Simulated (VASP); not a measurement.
# Fe (Fmmm) in VASP: notebook

The runs below take Fe through single point, with LDA.

All numbers are computed with VASP 6.6.1; they aren't measurements. Logs are shortened: lines on timing, memory, paths and dates and some standing lists are left out, and cuts for length are marked.

## Step 1: The cell of the first run

The structure is orthorhombic, space group Fmmm (No. 69). Conventional cell: a = 3.331 Å, b = 3.382 Å, c = 3.634 Å, α = 90.00°, β = 90.00°, γ = 90.00°. Fe (site symmetry mmm) has 12 Fe at 2.37 to 2.48 Å within 3.1 Å.

## Step 2: Single point, LDA, collinear spin, antiferromagnetic start (10.23 Å³/atom)

The input, INCAR:

```
PREC     = Accurate       # precision mode
ENCUT    = 600            # plane-wave cutoff, eV
EDIFF    = 1E-6           # SCF threshold, eV
ISMEAR   = -1             # smearing method
SIGMA    = 0.08           # smearing width, eV
LREAL    = F              # projectors in reciprocal space
LASPH    = T              # aspherical terms in the spheres
NELM     = 200            # most SCF steps
ALGO     = Normal         # electronic algorithm
ISIF     = 2              # what is computed and relaxed
LWAVE    = F              # write WAVECAR
LCHARG   = F              # write CHGCAR
ISPIN    = 2              # spin polarisation
MAGMOM   = -3 3           # initial moments
LORBIT   = 11             # projections on sites
LMAXMIX  = 4              # l up to which the mixer works
NBANDS   = 19             # bands
GGA_COMPAT= F
```

The input, KPOINTS:

```
Automatic mesh
0
Gamma
  13 13 9
```

The input, POSCAR:

```
Fe
1.0
    1.6653702150     -1.6909964720      0.0000000000
    1.6653702150      1.6909964720      0.0000000000
    0.0000000000      0.0000000000      3.6339737697
Fe
2
Direct
    0.5000000000      0.5000000000      0.5000000000
    0.0000000000      0.0000000000      0.0000000000
```

Potentials or basis: VASP PAW LDA potentials, release 64 (Fe).

The run is started by

```
$ cat potpaw_LDA.64/Fe/POTCAR > POTCAR
$ mpirun -np 1 vasp_std > vasp.out
```

OUTCAR:

```text
PREC = Accurate
   ENCUT = 600
   EDIFF = 1E-6
   ISMEAR = -1
   LREAL = F
   LASPH = T
   NELM = 200
   ISIF = 2
   ISPIN = 2
   LORBIT = 11

 ion  position               nearest neighbor table
   1  0.500  0.500  0.500-   2 2.46   2 2.46   2 2.46   2 2.46   2 2.48   2 2.48   2 2.48   2 2.48

   2  0.000  0.000  0.000-   1 2.46   1 2.46   1 2.46   1 2.46   1 2.48   1 2.48   1 2.48   1 2.48

  LATTYP: Found a base centered orthorhombic cell.
 ALAT       =     3.3307404300
 B/A-ratio  =     1.0153877239
 C/A-ratio  =     1.0910408199

  Lattice vectors:

 A1 = (   1.6653702150,  -1.6909964720,   0.0000000000)
 A2 = (   1.6653702150,   1.6909964720,   0.0000000000)
 A3 = (   0.0000000000,   0.0000000000,   3.6339737697)

Analysis of symmetry for initial positions (statically):
=====================================================================
 Subroutine PRICEL returns following result:

  LATTYP: Found a face centered orthorhombic cell.
 ALAT       =     3.3307404300
 B/A-ratio  =     1.0153877239
 C/A-ratio  =     1.0910408199

  Lattice vectors:

 A1 = (   0.0000000000,  -1.6909964720,  -1.8169868848)
 A2 = (   1.6653702150,   0.0000000000,  -1.8169868848)
 A3 = (   1.6653702150,  -1.6909964720,   0.0000000000)

   2 primitive cells build up your supercell.

 Routine SETGRP: Setting up the symmetry group for a
 base centered orthorhombic supercell.

 Subroutine GETGRP returns: Found  8 space group operations
 (whereof  8 operations were pure point group operations)
 out of a pool of  8 trial point group operations.

The static configuration has the point symmetry D_2h.

Analysis of symmetry for dynamics (positions and initial velocities):
=====================================================================
 Subroutine PRICEL returns following result:

  LATTYP: Found a face centered orthorhombic cell.
 ALAT       =     3.3307404300
 B/A-ratio  =     1.0153877239
 C/A-ratio  =     1.0910408199

  Lattice vectors:

 A1 = (   0.0000000000,  -1.6909964720,  -1.8169868848)
 A2 = (   1.6653702150,   0.0000000000,  -1.8169868848)
 A3 = (   1.6653702150,  -1.6909964720,   0.0000000000)

   2 primitive cells build up your supercell.

 Routine SETGRP: Setting up the symmetry group for a
 base centered orthorhombic supercell.

 Subroutine GETGRP returns: Found  8 space group operations
 (whereof  8 operations were pure point group operations)
 out of a pool of  8 trial point group operations.

The dynamic configuration has the point symmetry D_2h.

Analysis of structural, dynamic, and magnetic symmetry:
=====================================================================
 Subroutine PRICEL returns following result:

  LATTYP: Found a face centered orthorhombic cell.
 ALAT       =     3.3307404300
 B/A-ratio  =     1.0153877239
 C/A-ratio  =     1.0910408199

  Lattice vectors:

 A1 = (   0.0000000000,  -1.6909964720,  -1.8169868848)
 A2 = (   1.6653702150,   0.0000000000,  -1.8169868848)
 A3 = (   1.6653702150,  -1.6909964720,   0.0000000000)

   2 primitive cells build up your supercell.

 Routine SETGRP: Setting up the symmetry group for a
 base centered orthorhombic supercell.

 Subroutine GETGRP returns: Found  8 space group operations
 (whereof  8 operations were pure point group operations)
 out of a pool of  8 trial point group operations.

The overall configuration has the point symmetry D_2h.

 Subroutine INISYM returns: Found  8 space group operations
 (whereof  8 operations are pure point group operations),
 and found     2 'primitive' translations

----------------------------------------------------------------------------------------

                                     Primitive cell

  volume of cell :      10.2338

  direct lattice vectors                    reciprocal lattice vectors
     0.000000000 -1.690996472 -1.816986885    -0.300233543 -0.295683645 -0.275180853
     1.665370215  0.000000000 -1.816986885     0.300233543  0.295683645 -0.275180853
     1.665370215 -1.690996472  0.000000000     0.300233543 -0.295683645  0.275180853

  length of vectors
     2.482118129  2.464731079  2.373378820     0.503282723  0.503282723  0.503282723

  position of ions in fractional coordinates (direct lattice)
     0.000000000  0.000000000  0.000000000

  ion indices of the primitive-cell ions
   primitive index   ion index
                 1           1

----------------------------------------------------------------------------------------

 KPOINTS: Automatic mesh

Automatic generation of k-mesh.
 Grid dimensions read from file:
 generate k-points for:   13   13    9

 Generating k-lattice:

  Cartesian coordinates                     Fractional coordinates (reciprocal lattice)
     0.023094888 -0.022744896  0.000000000     0.076923077  0.000000000  0.000000000
     0.023094888  0.022744896  0.000000000     0.000000000  0.076923077  0.000000000
     0.000000000  0.000000000  0.030575650     0.000000000  0.000000000  0.111111111

  Length of vectors
     0.032414567  0.032414567  0.030575650

  Shift w.r.t. Gamma in fractional coordinates (k-lattice)
     0.000000000  0.000000000  0.000000000

 Subroutine IBZKPT returns following result:
 ===========================================

 Found    245 irreducible k-points:

 Following reciprocal coordinates:
            Coordinates               Weight
  0.000000  0.000000  0.000000      1.000000
  0.076923 -0.000000  0.000000      4.000000
  0.153846  0.000000  0.000000      4.000000
  0.230769  0.000000  0.000000      4.000000
  0.307692  0.000000  0.000000      4.000000
  0.384615  0.000000  0.000000      4.000000
[... 16 lines left out ...]
  0.384615  0.153846  0.000000      4.000000
  0.461538  0.153846  0.000000      4.000000
 [... further k-points ...]
   k-points           NKPTS =    245   k-points in BZ     NKDIM =    245   number of bands    NBANDS=     19
   number of dos      NEDOS =    301   number of ions     NIONS =      2
   total plane-waves  NPLWV =  12000
   dimension x,y,z NGX =    20 NGY =   20 NGZ =   30
   dimension x,y,z NGXF=    40 NGYF=   40 NGZF=   60
   ions per type =               2
   NGX,Y,Z   is equivalent  to a cutoff of  14.01, 14.01, 13.72 a.u.
   NGXF,Y,Z  is equivalent  to a cutoff of  28.02, 28.02, 27.45 a.u.
 SYSTEM =  unknown system
   PREC   = accura    normal or accurate (medium, high low for compatibility)
   ISTART =      0    job   : 0-new  1-cont  2-samecut
   ICHARG =      2    charge: 1-file 2-atom 10-const
   ISPIN  =      2    spin polarized calculation?
   LNONCOLLINEAR =      F non collinear calculations
   LSORBIT =      F    spin-orbit coupling
   LASPH  =      T    aspherical Exc in radial PAW
   ENCUT  =  600.0 eV  44.10 Ry    6.64 a.u.   4.74  4.74  7.26*2*pi/ulx,y,z
   NELM   =    200;   NELMIN=  2; NELMDL= -5     # of ELM steps
   EDIFF  = 0.1E-05   stopping-criterion for ELM
   LREAL  =      F    real-space projection
   EDIFFG = 0.1E-04   stopping-criterion for IOM
   NSW    =      0    number of steps for IOM
   IBRION =     -1    ionic relax: 0-MD 1-quasi-New 2-CG
   NFREE  =      0    steps in history (QN), initial steepest desc. (CG)
   ISIF   =      2    stress and relaxation
   ISYM   =      2    0-nonsym 1-usesym 2-fastsym
   POTIM  = 0.5000    time-step for ionic-motion
   TEBEG  =    0.0;   TEEND  =   0.0 temperature during run
   PSTRESS=    0.0 pullay stress
   NELECT =      16.0000    total number of electrons
   NUPDOWN=      -1.0000    fix difference up-down
   EMIN   =  10.00;   EMAX   =-10.00  energy-range for DOS
   EFERMI =   0.00;   METHOD = LEGACY
   ISMEAR =    -1;   SIGMA  =   0.08  broadening in eV -4-tet -1-fermi 0-gaus
   EFERMI_NEDOS =   21; number of points for ismear=-14 and -15
   IALGO  =     38    algorithm
   IMIX   =      4    mixing-type and parameters
     AMIX     =   0.40;   BMIX     =  1.00
     AMIX_MAG =   1.60;   BMIX_MAG =  1.00
  volume/ion in A,a.u.               =      10.23        69.06
  Fermi-wavevector in a.u.,A,eV,Ry     =   1.508087  2.849871 30.944090  2.274326
  Thomas-Fermi vector in A             =   2.618588
   LORBIT       =     11    0 simple, 1 ext, 2 COOP (PROOUT), +10 PAW based schemes
   GGA     = CA    functional components
   LHFCALC =     F    Hartree Fock is set to
   AEXX    =    0.0000 exact exchange contribution
   IVDW    =     0    specifies the selected vdW correction
   LEPSILON=     F    determine dielectric tensor
   LRPA    =     F    only Hartree local field effects (RPA)
 spin polarized calculation
  energy-cutoff  :      600.00
  volume of cell :       20.47
 maximum number of plane-waves:       697
   NGX =  9   NGY =  9   NGZ = 15

 number of electron      15.9999995 magnetization      -0.0000000

 number of electron      15.9999995 magnetization       0.0000000

 Free energy of the ion-electron system (eV)
  ---------------------------------------------------
  ext. energy  EPLUGINS =         0.00000000
  ---------------------------------------------------
  free energy    TOTEN  =       -18.56629137 eV

  energy without entropy =      -18.50383536  energy(sigma->0) =      -18.53506336

 E-fermi :   6.7927     XC(G=0): -14.0403

 val. band max:        6.7916346634   @ k =  -0.1538   0.1538   0.4444
 cond. band min:       6.7935454765   @ k =   0.2308   0.2308   0.0000
 fundamental gap:      0.0019108131
 Fermi energy:         6.7926619191

 spin component 1

 k-point     1 :       0.0000    0.0000    0.0000
  band No.  band energies     occupation
      1      -2.1229      1.00000
      2       1.7048      1.00000
      3       2.4981      1.00000
      4       4.6679      1.00000
      5       5.1721      1.00000
      6       5.2733      1.00000
[... 11 lines left out ...]
     18      34.1738      0.00000
     19      34.2068      0.00000

 k-point     2 :       0.0769   -0.0000    0.0000
  band No.  band energies     occupation
      1      -1.9454      1.00000
      2       1.8190      1.00000
      3       2.5802      1.00000
      4       4.7411      1.00000
      5       5.1052      1.00000
      6       5.2789      1.00000
[... 476 lines left out ...]
 k-point    24 :       0.4615    0.1538    0.0000
  band No.  band energies     occupation
      1       2.6267      1.00000
      2       3.1772      1.00000
      3       3.2551      1.00000
      4       3.6953      1.00000
      5       4.1312      1.00000
      6       4.7841      1.00000
[... 11 lines left out ...]
     18      28.1577      0.00000
     19      33.7938      0.00000

 [... further k-points ...]

 spin component 2

 k-point     1 :       0.0000    0.0000    0.0000
  band No.  band energies     occupation
      1      -2.1229      1.00000
      2       1.7048      1.00000
      3       2.4981      1.00000
      4       4.6679      1.00000
      5       5.1721      1.00000
      6       5.2733      1.00000
[... 11 lines left out ...]
     18      34.1738      0.00000
     19      34.2068      0.00000

 k-point     2 :       0.0769   -0.0000    0.0000
  band No.  band energies     occupation
      1      -1.9454      1.00000
      2       1.8190      1.00000
      3       2.5802      1.00000
      4       4.7411      1.00000
      5       5.1052      1.00000
      6       5.2789      1.00000
[... 476 lines left out ...]
 k-point    24 :       0.4615    0.1538    0.0000
  band No.  band energies     occupation
      1       2.6267      1.00000
      2       3.1772      1.00000
      3       3.2551      1.00000
      4       3.6953      1.00000
      5       4.1312      1.00000
      6       4.7841      1.00000
[... 11 lines left out ...]
     18      28.1577      0.00000
     19      33.7938      0.00000

 [... further k-points ...]

------------------------ aborting loop because EDIFF is reached ----------------------------------------

  FORCE on cell =-STRESS in cart. coord.  units (eV):
  Direction    XX          YY          ZZ          XY          YZ          ZX
  --------------------------------------------------------------------------------------
  -------------------------------------------------------------------------------------
  Total       -0.8624431     -1.1332689     -2.7139940      0.0000000      0.0000000      0.0000000
  in kB      -67.5111855    -88.7111641   -212.4487566      0.0000000      0.0000000      0.0000000
  external PRESSURE =    -122.8903687 kB  Pullay stress =       0.0000000 kB

 VOLUME and BASIS-vectors are now :
 -----------------------------------------------------------------------------
  energy-cutoff  :      600.00
  volume of cell :       20.47
      direct lattice vectors                 reciprocal lattice vectors
     1.665370215 -1.690996472  0.000000000     0.300233543 -0.295683645  0.000000000
     1.665370215  1.690996472  0.000000000     0.300233543  0.295683645  0.000000000
     0.000000000  0.000000000  3.633973770     0.000000000  0.000000000  0.275180853

 POSITION                                       TOTAL-FORCE (eV/Angst)
 -----------------------------------------------------------------------------------
      1.66537      0.00000      1.81699         0.000000      0.000000      0.000000
      0.00000      0.00000      0.00000        -0.000000     -0.000000     -0.000000
 -----------------------------------------------------------------------------------
    total drift:                                0.000000      0.000000      0.000000

  FREE ENERGIE OF THE ION-ELECTRON SYSTEM (eV)
  ---------------------------------------------------
  free  energy   TOTEN  =       -18.5662913722 eV

  energy  without entropy=      -18.5038353564  energy(sigma->0) =      -18.53506336

 total charge

# of ion       s       p       d       tot
------------------------------------------
    1        0.538   0.633   6.339   7.510
    2        0.538   0.633   6.339   7.510
--------------------------------------------------
tot          1.076   1.266  12.678  15.020

 magnetization (x)

# of ion       s       p       d       tot
------------------------------------------
    1       -0.010  -0.025  -1.025  -1.060
    2        0.010   0.025   1.025   1.060
--------------------------------------------------
tot          0.000   0.000   0.000   0.000
```

It took 6.4 min on 1 thread of Oxide Virtual Turin-like, shared host; peak memory 0.23 GiB.

What came out:

```yaml
Free_energy: -18.5663 eV
Pressure: -12.3 GPa
Band_gap_on_the_k_mesh: zero (filled and empty bands overlap)
Net_moment: 0.00 μB per cell
Site_moments: Fe -1.06, +1.06 μB
Valence_electrons_inside_the_program's_atomic_spheres: Fe 7.51
```

Stress tensor (GPa, compression positive):
```
 -6.75   0.00   0.00
  0.00  -8.87   0.00
  0.00   0.00 -21.24
```

Levels at points of the mesh, in eV from the Fermi level:
Spin up:
```tsv
k point	band 6	band 7	band 8	band 9	band 10	band 11
(0.00, 0.00, 0.00)	-1.52	-0.56	-0.17	1.21	1.27	1.30
```
Spin down:
| k point | band 6 | band 7 | band 8 | band 9 | band 10 | band 11 |
| --- | --- | --- | --- | --- | --- | --- |
| (0.00, 0.00, 0.00) | -1.52 | -0.56 | -0.17 | 1.21 | 1.27 | 1.30 |

Caveat: the stress differs along the axes, from -21 to -7 GPa; the antiferromagnetic order is the one typed at the start, and another may lie lower.

(Part 1 of 2 ends here.)
